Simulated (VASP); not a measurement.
# GaP (F-43m) in VASP: G0W0 quasiparticle levels with PBE

Aim: the G0W0 quasiparticle levels of GaP with PBE.

Program: VASP 6.6.1. These are calculated values, not measurements. Logs are shortened: lines on timing, memory, paths and dates and some standing lists are left out, and cuts for length are marked.

## (1) The cell of the first run

The structure is cubic, space group F-43m (No. 216). The conventional cell has a = 5.451 Å, b = 5.451 Å, c = 5.451 Å, α = 90.00°, β = 90.00°, γ = 90.00°. Within 3.1 Å of Ga (site symmetry -43m) lie 4 P at 2.36 Å. Within 3.1 Å of P (site symmetry -43m) lie 4 Ga at 2.36 Å.

## (2) G0W0 quasiparticle levels, PBE

POSCAR

```
GaP
1.0
    0.0000000000      2.7254102033      2.7254102033
    2.7254102033      0.0000000000      2.7254102033
    2.7254102033      2.7254102033      0.0000000000
Ga P
1 1
Direct
    0.0000000000      0.0000000000      0.0000000000
    0.2500000000      0.2500000000      0.2500000000
```

INCAR.step1

```
SYSTEM = GaP
PREC = Accurate
ENCUT = 500
EDIFF = 1E-8
ISMEAR = 0
SIGMA = 0.01
LREAL = .FALSE.
LASPH = .TRUE.
NELM = 80
ALGO = Normal
LWAVE = .TRUE.
LCHARG = .FALSE.
GGA = PE
```

INCAR.step2

```
SYSTEM = GaP
PREC = Accurate
ENCUT = 500
EDIFF = 1E-8
ISMEAR = 0
SIGMA = 0.01
LREAL = .FALSE.
LASPH = .TRUE.
NELM = 1
ALGO = Exact
LWAVE = .TRUE.
LCHARG = .FALSE.
GGA = PE
NBANDS = 231
LOPTICS = .TRUE.
ISTART = 1
```

INCAR.step3

```
SYSTEM = GaP
PREC = Accurate
ENCUT = 500
EDIFF = 1E-8
ISMEAR = 0
SIGMA = 0.01
LREAL = .FALSE.
LASPH = .TRUE.
ALGO = EVGW0
LWAVE = .FALSE.
LCHARG = .FALSE.
GGA = PE
NELMGW = 1
NBANDS = 231
ENCUTGW = 180.0
NOMEGA = 96
PRECFOCK = Fast
ISTART = 1
NBANDSGW = 17
OMEGAMAX = 20
```

KPOINTS

```
Automatic mesh
0
G
  6 6 6
  0 0 0
```

Potentials or basis: VASP PAW PBE potentials, release 64 (Ga_d_GW, P_GW).

Run with:

```sh
$ cat potpaw_PBE.64/Ga_d_GW/POTCAR potpaw_PBE.64/P_GW/POTCAR > POTCAR
$ cp INCAR.step1 INCAR
$ mpirun -np 1 vasp_std > vasp.out
$ cp INCAR.step2 INCAR
$ mpirun -np 1 vasp_std > vasp.out
$ cp INCAR.step3 INCAR
$ mpirun -np 1 vasp_std > vasp.out
```

OUTCAR:

```text
SYSTEM = GaP
   PREC = Accurate
   ENCUT = 500
   EDIFF = 1E-8
   ISMEAR = 0
   LREAL = .FALSE.
   LASPH = .TRUE.
   GGA = PE
   NELMGW = 1
   ENCUTGW = 180.0
   PRECFOCK = Fast
   ISTART = 1

 ion  position               nearest neighbor table
   1  0.000  0.000  0.000-   2 2.36   2 2.36   2 2.36   2 2.36
   2  0.250  0.250  0.250-   1 2.36   1 2.36   1 2.36   1 2.36

  LATTYP: Found a face centered cubic cell.
 ALAT       =     5.4508204066

  Lattice vectors:

 A1 = (   0.0000000000,   2.7254102033,   2.7254102033)
 A2 = (   2.7254102033,   0.0000000000,   2.7254102033)
 A3 = (   2.7254102033,   2.7254102033,   0.0000000000)

Analysis of symmetry for initial positions (statically):
=====================================================================
 Subroutine PRICEL returns:
 Original cell was already a primitive cell.

 Routine SETGRP: Setting up the symmetry group for a
 face centered cubic supercell.

 Subroutine GETGRP returns: Found 24 space group operations
 (whereof 24 operations were pure point group operations)
 out of a pool of 48 trial point group operations.

The static configuration has the point symmetry T_d .

Analysis of symmetry for dynamics (positions and initial velocities):
=====================================================================
 Subroutine PRICEL returns:
 Original cell was already a primitive cell.

 Routine SETGRP: Setting up the symmetry group for a
 face centered cubic supercell.

 Subroutine GETGRP returns: Found 24 space group operations
 (whereof 24 operations were pure point group operations)
 out of a pool of 48 trial point group operations.

The dynamic configuration has the point symmetry T_d .

 Subroutine INISYM returns: Found 24 space group operations
 (whereof 24 operations are pure point group operations),
 and found     1 'primitive' translations

----------------------------------------------------------------------------------------

                                     Primitive cell

  volume of cell :      40.4879

  direct lattice vectors                    reciprocal lattice vectors
     0.000000000  2.725410203  2.725410203    -0.183458622  0.183458622  0.183458622
     2.725410203  0.000000000  2.725410203     0.183458622 -0.183458622  0.183458622
     2.725410203  2.725410203  0.000000000     0.183458622  0.183458622 -0.183458622

  length of vectors
     3.854312073  3.854312073  3.854312073     0.317759654  0.317759654  0.317759654

  position of ions in fractional coordinates (direct lattice)
     0.000000000  0.000000000  0.000000000
     0.250000000  0.250000000  0.250000000

  ion indices of the primitive-cell ions
   primitive index   ion index
                 1           1
                 2           2

----------------------------------------------------------------------------------------

 KPOINTS: Automatic mesh

Automatic generation of k-mesh.
 Grid dimensions read from file:
 generate k-points for:    6    6    6

 Generating k-lattice:

  Cartesian coordinates                     Fractional coordinates (reciprocal lattice)
    -0.030576437  0.030576437  0.030576437     0.166666667  0.000000000  0.000000000
     0.030576437 -0.030576437  0.030576437     0.000000000  0.166666667  0.000000000
     0.030576437  0.030576437 -0.030576437     0.000000000  0.000000000  0.166666667

  Length of vectors
     0.052959942  0.052959942  0.052959942

  Shift w.r.t. Gamma in fractional coordinates (k-lattice)
     0.000000000  0.000000000  0.000000000

 Subroutine IBZKPT returns following result:
 ===========================================

 Found     16 irreducible k-points:

 Following reciprocal coordinates:
            Coordinates               Weight
  0.000000  0.000000  0.000000      1.000000
  0.166667  0.000000  0.000000      8.000000
  0.333333  0.000000  0.000000      8.000000
  0.500000  0.000000  0.000000      4.000000
  0.166667  0.166667  0.000000      6.000000
  0.333333  0.166667  0.000000     24.000000
[... 8 lines left out ...]
 -0.333333  0.333333  0.166667     24.000000
 -0.333333  0.500000  0.166667     12.000000
   k-points           NKPTS =     16   k-points in BZ     NKDIM =    216   number of bands    NBANDS=    231
   number of dos      NEDOS =    301   number of ions     NIONS =      2
   total plane-waves  NPLWV =  21952
   dimension x,y,z NGX =    28 NGY =   28 NGZ =   28
   dimension x,y,z NGXF=    56 NGYF=   56 NGZF=   56
   ions per type =               1   1
   NGX,Y,Z   is equivalent  to a cutoff of  12.08, 12.08, 12.08 a.u.
   NGXF,Y,Z  is equivalent  to a cutoff of  24.15, 24.15, 24.15 a.u.
 SYSTEM =  GaP
   PREC   = accura    normal or accurate (medium, high low for compatibility)
   ISTART =      1    job   : 0-new  1-cont  2-samecut
   ICHARG =      0    charge: 1-file 2-atom 10-const
   ISPIN  =      1    spin polarized calculation?
   LNONCOLLINEAR =      F non collinear calculations
   LSORBIT =      F    spin-orbit coupling
   LASPH  =      T    aspherical Exc in radial PAW
   ENCUT  =  500.0 eV  36.75 Ry    6.06 a.u.   7.03  7.03  7.03*2*pi/ulx,y,z
   NELM   =     60;   NELMIN=  2; NELMDL=  0     # of ELM steps
   EDIFF  = 0.1E-07   stopping-criterion for ELM
   LREAL  =      F    real-space projection
   EDIFFG = 0.1E-06   stopping-criterion for IOM
   NSW    =      0    number of steps for IOM
   IBRION =     -1    ionic relax: 0-MD 1-quasi-New 2-CG
   NFREE  =      0    steps in history (QN), initial steepest desc. (CG)
   ISIF   =      0    stress and relaxation
   ISYM   =      3    0-nonsym 1-usesym 2-fastsym
   POTIM  = 0.5000    time-step for ionic-motion
   TEBEG  =    0.0;   TEEND  =   0.0 temperature during run
   PSTRESS=    0.0 pullay stress
   NELECT =      18.0000    total number of electrons
   NUPDOWN=      -1.0000    fix difference up-down
   EMIN   =  10.00;   EMAX   =-10.00  energy-range for DOS
   EFERMI =   0.00;   METHOD = LEGACY
   ISMEAR =     0;   SIGMA  =   0.01  broadening in eV -4-tet -1-fermi 0-gaus
   EFERMI_NEDOS =   21; number of points for ismear=-14 and -15
   IALGO  =     38    algorithm
   IMIX   =      4    mixing-type and parameters
     AMIX     =   0.40;   BMIX     =  1.00
     AMIX_MAG =   1.60;   BMIX_MAG =  1.00
  volume/ion in A,a.u.               =      20.24       136.61
  Fermi-wavevector in a.u.,A,eV,Ry     =   1.249464  2.361145 21.240879  1.561161
  Thomas-Fermi vector in A             =   2.383503
   LORBIT       =      0    0 simple, 1 ext, 2 COOP (PROOUT), +10 PAW based schemes
   GGA     = PE    functional components
   LHFCALC =     T    Hartree Fock is set to
   PRECFOCK=fast      Normal, Fast or Accurate (Low or Medium for compatibility)
   ENCUT4O =  -1.0   cutoff for four orbital integrals eV
   NKREDX  =     1    reduce k-point grid by
   NKREDY  =     1    reduce k-point grid by
   NKREDZ  =     1    reduce k-point grid by
   AEXX    =    1.0000 exact exchange contribution
   HFSCREEN=    0.0000 screening length (either q_TF or 0.3 A-1)
   HFSCREENC=   0.0000 screening length for correlation (either q_TF or 0.3 A-1)
   ENCUTFOCK=  -1.0 apply spherical cutoff to Coloumb kernel
   IVDW    =     0    specifies the selected vdW correction
   LEPSILON=     F    determine dielectric tensor
   LRPA    =     F    only Hartree local field effects (RPA)
   LRPAFORCE           =     F    calculate RPA forces
   ENCUTGW             = 180.0    cutoff for response function in eV
   ENCUTGWSOFT         = 144.0    soft cutoff for Coulomb kernel in GW response function in eV
   ENCUTLF             =  -1.0    cutoff for local field effects
   NELMGW              =     1    number of iterations in solving QP/BSE equation
   NELMHF              =     1    number of iterations in the inner HF iteration
   NKREDLFX            =     1    NKREDLFY  =   1   NKREDLFZ  =   1
 non-spin polarized calculation
 Gauss-broadening in eV      SIGMA  =   0.01
  energy-cutoff  :      500.00
  volume of cell :       40.49
 maximum number of plane-waves:      1056
  NGX = 16; NGY = 16; NGZ = 16
   NGX = 13   NGY = 13   NGZ = 13
 maximum number of plane-waves:       229

 QP shifts <psi_nk| G(iteration)W_0 |psi_nk>: iteration 1
 for sc-GW calculations column KS-energies equals QP-energies in previous step
 and V_xc(KS)=  KS-energies - (<T + V_ion + V_H > + <T+V_H+V_ion>^1  + <V_x>^1)

 k-point   1 :       0.0000    0.0000    0.0000
  band No.  KS-energies  QP-energies   sigma(KS)   V_xc(KS)     V^pw_x(r,r')   Z            occupation Imag(sigma)

      1     -10.1887     -12.4344     -24.9805     -21.6802     -34.9955       0.6804       2.0000       0.1709
      2     -10.1887     -12.4344     -24.9805     -21.6802     -34.9955       0.6804       2.0000       0.1709
      3     -10.1887     -12.4344     -24.9805     -21.6802     -34.9955       0.6804       2.0000       0.1709
      4     -10.0896     -12.3755     -25.1447     -21.8047     -35.1367       0.6844       2.0000       0.1392
      5     -10.0896     -12.3755     -25.1447     -21.8047     -35.1367       0.6844       2.0000       0.1392
      6      -8.1284      -8.6461     -12.1773     -11.3649     -18.6842       0.6372       2.0000       0.9727
[... 9 lines left out ...]
     16      14.0884      14.2781     -10.5782     -10.8317      -5.0131       0.7484       0.0000      -0.2645
     17      16.8070      16.6389      -8.4744      -8.2518      -2.4691       0.7551       0.0000      -0.4903

 k-point   2 :       0.1667    0.0000    0.0000
  band No.  KS-energies  QP-energies   sigma(KS)   V_xc(KS)     V^pw_x(r,r')   Z            occupation Imag(sigma)

      1     -10.2120     -12.4324     -24.8160     -21.5500     -34.8031       0.6799       2.0000       0.1833
      2     -10.1813     -12.4293     -24.9967     -21.6954     -35.0144       0.6809       2.0000       0.1706
      3     -10.1813     -12.4293     -24.9967     -21.6954     -35.0144       0.6809       2.0000       0.1706
      4     -10.0897     -12.3728     -25.1433     -21.8041     -35.1368       0.6837       2.0000       0.1393
      5     -10.0897     -12.3728     -25.1433     -21.8041     -35.1368       0.6837       2.0000       0.1393
      6      -7.7726      -8.3186     -12.3993     -11.5532     -18.8040       0.6454       2.0000       0.9396
[... 9 lines left out ...]
     16      14.4250      14.3436      -8.5806      -8.4734      -2.8068       0.7596       0.0000      -0.3418
     17      16.1589      15.9855      -8.4232      -8.1940      -2.5525       0.7564       0.0000      -0.4397

 k-point   3 :       0.3333    0.0000    0.0000
  band No.  KS-energies  QP-energies   sigma(KS)   V_xc(KS)     V^pw_x(r,r')   Z            occupation Imag(sigma)

      1     -10.2523     -12.4359     -24.5908     -21.3740     -34.5429       0.6788       2.0000       0.2004
      2     -10.1688     -12.4200     -25.0209     -21.7160     -35.0397       0.6812       2.0000       0.1692
      3     -10.1688     -12.4200     -25.0209     -21.7160     -35.0397       0.6812       2.0000       0.1692
      4     -10.0865     -12.3723     -25.1510     -21.8133     -35.1512       0.6848       2.0000       0.1398
      5     -10.0865     -12.3723     -25.1510     -21.8133     -35.1512       0.6848       2.0000       0.1398
      6      -6.8265      -7.4157     -12.8676     -11.9839     -18.9773       0.6667       2.0000       0.8430
[... 9 lines left out ...]
     16      14.0624      13.9342      -8.4175      -8.2491      -2.7848       0.7608       0.0000      -0.3069
     17      19.1586      19.1268      -9.8456      -9.8023      -3.1108       0.7342       0.0000      -0.7129

 k-point   4 :       0.5000    0.0000    0.0000
  band No.  KS-energies  QP-energies   sigma(KS)   V_xc(KS)     V^pw_x(r,r')   Z            occupation Imag(sigma)

      1     -10.2711     -12.4388     -24.5088     -21.3103     -34.4492       0.6777       2.0000       0.2074
      2     -10.1646     -12.4169     -25.0260     -21.7202     -35.0431       0.6813       2.0000       0.1682
      3     -10.1646     -12.4169     -25.0260     -21.7202     -35.0431       0.6813       2.0000       0.1682
      4     -10.0829     -12.3699     -25.1608     -21.8244     -35.1667       0.6855       2.0000       0.1404
      5     -10.0829     -12.3699     -25.1608     -21.8244     -35.1667       0.6855       2.0000       0.1404
      6      -6.0644      -6.6691     -13.3505     -12.4587     -19.2465       0.6781       2.0000       0.7580
[... 205 lines left out ...]
      2     -10.1549     -12.4181     -25.0546     -21.7425     -35.0757       0.6833       2.0000       0.1661
      3     -10.1439     -12.4081     -25.0751     -21.7644     -35.1039       0.6839       2.0000       0.1672
      4     -10.1041     -12.3733     -25.0954     -21.7651     -35.0839       0.6814       2.0000       0.1418
      5     -10.0791     -12.3700     -25.1599     -21.8244     -35.1638       0.6868       2.0000       0.1382
      6      -6.0517      -6.6451     -13.1278     -12.2501     -18.9781       0.6761       2.0000       0.7570
[... 9 lines left out ...]
     16      17.5613      17.6906     -10.9522     -11.1288      -4.1230       0.7324       0.0000      -0.6454
     17      18.5744      18.4899      -8.9400      -8.8265      -2.6395       0.7445       0.0000      -0.5893

 k-point  15 :      -0.3333    0.3333    0.1667
  band No.  KS-energies  QP-energies   sigma(KS)   V_xc(KS)     V^pw_x(r,r')   Z            occupation Imag(sigma)

      1     -10.2820     -12.4398     -24.5067     -21.3172     -34.4574       0.6765       2.0000       0.2088
      2     -10.1548     -12.4200     -25.0553     -21.7420     -35.0749       0.6837       2.0000       0.1649
      3     -10.1372     -12.4059     -25.0860     -21.7742     -35.1158       0.6850       2.0000       0.1663
      4     -10.1007     -12.3770     -25.1109     -21.7781     -35.1039       0.6830       2.0000       0.1413
      5     -10.0824     -12.3681     -25.1524     -21.8159     -35.1546       0.6851       2.0000       0.1383
      6      -5.4009      -6.0012     -13.5457     -12.6701     -19.2248       0.6856       2.0000       0.6836
[... 9 lines left out ...]
     16      17.0900      17.1677     -10.4863     -10.5916      -3.9471       0.7386       0.0000      -0.5695
     17      18.6813      18.5848      -9.0713      -8.9415      -2.7001       0.7441       0.0000      -0.6171

 k-point  16 :      -0.3333    0.5000    0.1667
  band No.  KS-energies  QP-energies   sigma(KS)   V_xc(KS)     V^pw_x(r,r')   Z            occupation Imag(sigma)

      1     -10.2929     -12.4468     -24.4960     -21.3085     -34.4463       0.6757       2.0000       0.2087
      2     -10.1435     -12.4121     -25.0845     -21.7702     -35.1120       0.6845       2.0000       0.1649
      3     -10.1294     -12.3974     -25.0851     -21.7719     -35.1090       0.6845       2.0000       0.1634
      4     -10.1104     -12.3818     -25.0968     -21.7675     -35.0909       0.6823       2.0000       0.1450
      5     -10.0769     -12.3676     -25.1620     -21.8260     -35.1667       0.6867       2.0000       0.1372
      6      -5.0976      -5.6878     -13.6716     -12.8107     -19.2782       0.6855       2.0000       0.6537
[... 9 lines left out ...]
     16      17.8878      18.0652     -10.8465     -11.0886      -4.0076       0.7329       0.0000      -0.6453
     17      18.1145      18.1264     -10.4316     -10.4477      -3.8652       0.7421       0.0000      -0.6475
```

Run time: 18 min. Hardware: 1 thread of AMD EPYC 9R45 (Zen 5), shared host; peak memory 1.4 GiB.

Results:

```
Quasiparticle gap                                   : 2.20 eV
Least direct quasiparticle gap                      : 2.71 eV
Band gap of the starting levels on the mesh         : 1.65 eV
Least direct gap of the starting levels on the mesh : 1.82 eV
```

Caveat: bands, screening cutoff and mesh are small and nothing is extrapolated, so the quasiparticle values aren't converged.
